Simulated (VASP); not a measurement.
# Ge (Fd-3m) in VASP: single point with PBE

Aim: the single point of Ge with PBE.

Program: VASP 6.6.1. These are calculated values, not measurements. Logs are shortened: lines on timing, memory, paths and dates and some standing lists are left out, and cuts for length are marked.

## (1) The cell of the first run

The structure is cubic, space group Fd-3m (No. 227). Conventional cell: a = 5.762 Å, b = 5.762 Å, c = 5.762 Å, α = 90.00°, β = 90.00°, γ = 90.00°. Within 3.3 Å of Ge (site symmetry -43m) lie 4 Ge at 2.49 Å.

## (2) Single point, PBE

Contents of INCAR:

```
SYSTEM = Ge
PREC = Accurate ; ENCUT = 500
EDIFF = 1E-6 ; ISMEAR = 0
SIGMA = 0.1 ; LREAL = .False.
LASPH = .True. ; NELM = 120
ALGO = Normal ; ISIF = 2
LWAVE = .False. ; LCHARG = .False.
GGA = PE ; NBANDS = 21
GGA_COMPAT = .False.
```

Contents of KPOINTS:

```
regular mesh
0
Gamma
  12 12 12
  0 0 0
```

Contents of POSCAR:

```
Ge
1.0
    0.0000000000      2.8808467848      2.8808467848
    2.8808467848      0.0000000000      2.8808467848
    2.8808467848      2.8808467848      0.0000000000
Ge
2
Direct
    0.0000000000      0.0000000000      0.0000000000
    0.2500000000      0.2500000000      0.2500000000
```

Potentials or basis: VASP PAW PBE potentials, release 64 (Ge_d).

Launch:

```console
$ cat potpaw_PBE.64/Ge_d/POTCAR > POTCAR
$ mpirun -np 1 vasp_std > vasp.out
```

OUTCAR:

```text
SYSTEM = Ge
   PREC = Accurate
   ENCUT = 500
   EDIFF = 1E-6
   ISMEAR = 0
   LREAL = .False.
   LASPH = .True.
   NELM = 120
   ISIF = 2
   GGA = PE

 ion  position               nearest neighbor table
   1  0.000  0.000  0.000-   2 2.49   2 2.49   2 2.49   2 2.49
   2  0.250  0.250  0.250-   1 2.49   1 2.49   1 2.49   1 2.49

  LATTYP: Found a face centered cubic cell.
 ALAT       =     5.7616935696

  Lattice vectors:

 A1 = (   0.0000000000,   2.8808467848,   2.8808467848)
 A2 = (   2.8808467848,   0.0000000000,   2.8808467848)
 A3 = (   2.8808467848,   2.8808467848,   0.0000000000)

Analysis of symmetry for initial positions (statically):
=====================================================================
 Subroutine PRICEL returns:
 Original cell was already a primitive cell.

 Routine SETGRP: Setting up the symmetry group for a
 face centered cubic supercell.

 Subroutine GETGRP returns: Found 48 space group operations
 (whereof 24 operations were pure point group operations)
 out of a pool of 48 trial point group operations.

The static configuration has the point symmetry T_d .
 The point group associated with its full space group is O_h .

Analysis of symmetry for dynamics (positions and initial velocities):
=====================================================================
 Subroutine PRICEL returns:
 Original cell was already a primitive cell.

 Routine SETGRP: Setting up the symmetry group for a
 face centered cubic supercell.

 Subroutine GETGRP returns: Found 48 space group operations
 (whereof 24 operations were pure point group operations)
 out of a pool of 48 trial point group operations.

The dynamic configuration has the point symmetry T_d .
 The point group associated with its full space group is O_h .

 Subroutine INISYM returns: Found 48 space group operations
 (whereof 24 operations are pure point group operations),
 and found     1 'primitive' translations

----------------------------------------------------------------------------------------

                                     Primitive cell

  volume of cell :      47.8179

  direct lattice vectors                    reciprocal lattice vectors
     0.000000000  2.880846785  2.880846785    -0.173560081  0.173560081  0.173560081
     2.880846785  0.000000000  2.880846785     0.173560081 -0.173560081  0.173560081
     2.880846785  2.880846785  0.000000000     0.173560081  0.173560081 -0.173560081

  length of vectors
     4.074132594  4.074132594  4.074132594     0.300614878  0.300614878  0.300614878

  position of ions in fractional coordinates (direct lattice)
     0.000000000  0.000000000  0.000000000
     0.250000000  0.250000000  0.250000000

  ion indices of the primitive-cell ions
   primitive index   ion index
                 1           1
                 2           2

----------------------------------------------------------------------------------------

 KPOINTS: regular mesh

Automatic generation of k-mesh.
 Grid dimensions read from file:
 generate k-points for:   12   12   12

 Generating k-lattice:

  Cartesian coordinates                     Fractional coordinates (reciprocal lattice)
    -0.014463340  0.014463340  0.014463340     0.083333333  0.000000000  0.000000000
     0.014463340 -0.014463340  0.014463340     0.000000000  0.083333333  0.000000000
     0.014463340  0.014463340 -0.014463340     0.000000000  0.000000000  0.083333333

  Length of vectors
     0.025051240  0.025051240  0.025051240

  Shift w.r.t. Gamma in fractional coordinates (k-lattice)
     0.000000000  0.000000000  0.000000000

 Subroutine IBZKPT returns following result:
 ===========================================

 Found     72 irreducible k-points:

 Following reciprocal coordinates:
            Coordinates               Weight
  0.000000  0.000000  0.000000      1.000000
  0.083333  0.000000  0.000000      8.000000
  0.166667  0.000000  0.000000      8.000000
  0.250000  0.000000  0.000000      8.000000
  0.333333  0.000000  0.000000      8.000000
  0.416667  0.000000  0.000000      8.000000
[... 16 lines left out ...]
  0.500000  0.166667  0.000000     24.000000
 -0.416667  0.166667  0.000000     24.000000
 [... further k-points ...]
   k-points           NKPTS =     72   k-points in BZ     NKDIM =     72   number of bands    NBANDS=     21
   number of dos      NEDOS =    301   number of ions     NIONS =      2
   total plane-waves  NPLWV =  27000
   dimension x,y,z NGX =    30 NGY =   30 NGZ =   30
   dimension x,y,z NGXF=    60 NGYF=   60 NGZF=   60
   ions per type =               2
   NGX,Y,Z   is equivalent  to a cutoff of  12.24, 12.24, 12.24 a.u.
   NGXF,Y,Z  is equivalent  to a cutoff of  24.48, 24.48, 24.48 a.u.
 SYSTEM =  Ge
   PREC   = accura    normal or accurate (medium, high low for compatibility)
   ISTART =      0    job   : 0-new  1-cont  2-samecut
   ICHARG =      2    charge: 1-file 2-atom 10-const
   ISPIN  =      1    spin polarized calculation?
   LNONCOLLINEAR =      F non collinear calculations
   LSORBIT =      F    spin-orbit coupling
   LASPH  =      T    aspherical Exc in radial PAW
   ENCUT  =  500.0 eV  36.75 Ry    6.06 a.u.   7.43  7.43  7.43*2*pi/ulx,y,z
   NELM   =    120;   NELMIN=  2; NELMDL= -5     # of ELM steps
   EDIFF  = 0.1E-05   stopping-criterion for ELM
   LREAL  =      F    real-space projection
   EDIFFG = 0.1E-04   stopping-criterion for IOM
   NSW    =      0    number of steps for IOM
   IBRION =     -1    ionic relax: 0-MD 1-quasi-New 2-CG
   NFREE  =      0    steps in history (QN), initial steepest desc. (CG)
   ISIF   =      2    stress and relaxation
   ISYM   =      2    0-nonsym 1-usesym 2-fastsym
   POTIM  = 0.5000    time-step for ionic-motion
   TEBEG  =    0.0;   TEEND  =   0.0 temperature during run
   PSTRESS=    0.0 pullay stress
   NELECT =      28.0000    total number of electrons
   NUPDOWN=      -1.0000    fix difference up-down
   EMIN   =  10.00;   EMAX   =-10.00  energy-range for DOS
   EFERMI =   0.00;   METHOD = LEGACY
   ISMEAR =     0;   SIGMA  =   0.10  broadening in eV -4-tet -1-fermi 0-gaus
   EFERMI_NEDOS =   21; number of points for ismear=-14 and -15
   IALGO  =     38    algorithm
   IMIX   =      4    mixing-type and parameters
     AMIX     =   0.40;   BMIX     =  1.00
     AMIX_MAG =   1.60;   BMIX_MAG =  1.00
  volume/ion in A,a.u.               =      23.91       161.35
  Fermi-wavevector in a.u.,A,eV,Ry     =   1.369611  2.588190 25.522288  1.875835
  Thomas-Fermi vector in A             =   2.495471
   LORBIT       =      0    0 simple, 1 ext, 2 COOP (PROOUT), +10 PAW based schemes
   GGA     = PE    functional components
   LHFCALC =     F    Hartree Fock is set to
   AEXX    =    0.0000 exact exchange contribution
   IVDW    =     0    specifies the selected vdW correction
   LEPSILON=     F    determine dielectric tensor
   LRPA    =     F    only Hartree local field effects (RPA)
 non-spin polarized calculation
 Gauss-broadening in eV      SIGMA  =   0.10
  energy-cutoff  :      500.00
  volume of cell :       47.82
 maximum number of plane-waves:      1243
 NGX is ok and might be reduce to    30

 number of electron      27.9999979 magnetization

 Free energy of the ion-electron system (eV)
  ---------------------------------------------------
  ext. energy  EPLUGINS =         0.00000000
  ---------------------------------------------------
  free energy    TOTEN  =        -9.03576990 eV

  energy without entropy =       -9.03532370  energy(sigma->0) =       -9.03554680

 E-fermi :   4.4537     XC(G=0):  -9.6686

 val. band max:        4.3203088424   @ k =   0.0833   0.0000   0.0000
 cond. band min:       4.4746112643   @ k =   0.0000   0.0000   0.0000
 fundamental gap:      0.1543024220
 Fermi energy:         4.4536648087

 k-point     1 :       0.0000    0.0000    0.0000
  band No.  band energies     occupation
      1     -20.2715      2.00000
      2     -20.2715      2.00000
      3     -20.2715      2.00000
      4     -20.2394      2.00000
      5     -20.2394      2.00000
      6     -20.0565      2.00000
[... 13 lines left out ...]
     20      13.8127      0.00000
     21      13.8127      0.00000

 k-point     2 :       0.0833    0.0000    0.0000
  band No.  band energies     occupation
      1     -20.2751      2.00000
      2     -20.2751      2.00000
      3     -20.2705      2.00000
      4     -20.2344      2.00000
      5     -20.2344      2.00000
      6     -20.0632      2.00000
[... 13 lines left out ...]
     20      13.2849      0.00000
     21      13.2849      0.00000

 k-point     3 :       0.1667    0.0000    0.0000
  band No.  band energies     occupation
      1     -20.2816      2.00000
      2     -20.2816      2.00000
      3     -20.2677      2.00000
      4     -20.2245      2.00000
      5     -20.2245      2.00000
      6     -20.0724      2.00000
[... 13 lines left out ...]
     20      12.7522      0.00000
     21      12.7522      0.00000

 k-point     4 :       0.2500    0.0000    0.0000
  band No.  band energies     occupation
      1     -20.2871      2.00000
      2     -20.2871      2.00000
      3     -20.2638      2.00000
      4     -20.2149      2.00000
      5     -20.2149      2.00000
      6     -20.0802      2.00000
[... 13 lines left out ...]
     20      12.7222      0.00000
     21      12.7222      0.00000

 k-point     5 :       0.3333    0.0000    0.0000
  band No.  band energies     occupation
      1     -20.2906      2.00000
      2     -20.2906      2.00000
      3     -20.2598      2.00000
      4     -20.2079      2.00000
      5     -20.2079      2.00000
      6     -20.0853      2.00000
[... 13 lines left out ...]
     20      13.3150      0.00000
     21      13.3150      0.00000
[... 382 lines left out ...]
     20      13.9993      0.00000
     21      14.5797      0.00000

 k-point    22 :       0.4167    0.1667    0.0000
  band No.  band energies     occupation
      1     -20.3035      2.00000
      2     -20.2929      2.00000
      3     -20.2505      2.00000
      4     -20.1994      2.00000
      5     -20.1816      2.00000
      6     -20.1246      2.00000
[... 13 lines left out ...]
     20      14.2902      0.00000
     21      15.3926      0.00000

 k-point    23 :       0.5000    0.1667    0.0000
  band No.  band energies     occupation
      1     -20.3070      2.00000
      2     -20.2959      2.00000
      3     -20.2411      2.00000
      4     -20.1917      2.00000
      5     -20.1846      2.00000
      6     -20.1188      2.00000
[... 13 lines left out ...]
     20      15.1304      0.00000
     21      15.4431      0.00000

 k-point    24 :      -0.4167    0.1667    0.0000
  band No.  band energies     occupation
      1     -20.3073      2.00000
      2     -20.2979      2.00000
      3     -20.2363      2.00000
      4     -20.1924      2.00000
      5     -20.1863      2.00000
      6     -20.1072      2.00000
[... 13 lines left out ...]
     20      13.9701      0.00000
     21      14.5835      0.00000

 [... further k-points ...]

------------------------ aborting loop because EDIFF is reached ----------------------------------------

  FORCE on cell =-STRESS in cart. coord.  units (eV):
  Direction    XX          YY          ZZ          XY          YZ          ZX
  --------------------------------------------------------------------------------------
  -------------------------------------------------------------------------------------
  Total       -0.0364165     -0.0364165     -0.0364165      0.0000000      0.0000000      0.0000000
  in kB       -1.2201639     -1.2201639     -1.2201639      0.0000000      0.0000000      0.0000000
  external PRESSURE =      -1.2201639 kB  Pullay stress =       0.0000000 kB

 VOLUME and BASIS-vectors are now :
 -----------------------------------------------------------------------------
  energy-cutoff  :      500.00
  volume of cell :       47.82
      direct lattice vectors                 reciprocal lattice vectors
     0.000000000  2.880846785  2.880846785    -0.173560081  0.173560081  0.173560081
     2.880846785  0.000000000  2.880846785     0.173560081 -0.173560081  0.173560081
     2.880846785  2.880846785  0.000000000     0.173560081  0.173560081 -0.173560081

 POSITION                                       TOTAL-FORCE (eV/Angst)
 -----------------------------------------------------------------------------------
      0.00000      0.00000      0.00000         0.000000      0.000000      0.000000
      1.44042      1.44042      1.44042        -0.000000     -0.000000     -0.000000
 -----------------------------------------------------------------------------------
    total drift:                                0.000000      0.000000      0.000000

  FREE ENERGIE OF THE ION-ELECTRON SYSTEM (eV)
  ---------------------------------------------------
  free  energy   TOTEN  =        -9.0357698994 eV

  energy  without entropy=       -9.0353237003  energy(sigma->0) =       -9.03554680
```

Run time: 54 s. Hardware: 1 thread of Intel Xeon (Emerald Rapids), shared host; peak memory 0.2 GiB.

What came out:

```yaml
Free_energy: -9.0358 eV
Pressure: -0.1 GPa
Band_gap_on_the_k_mesh: zero (filled and empty bands touch)
```

Caveat: semilocal functionals underestimate gaps, and a narrow one can read as zero.

The gap in the log of VASP goes by the Fermi energy; the results here count the filled bands.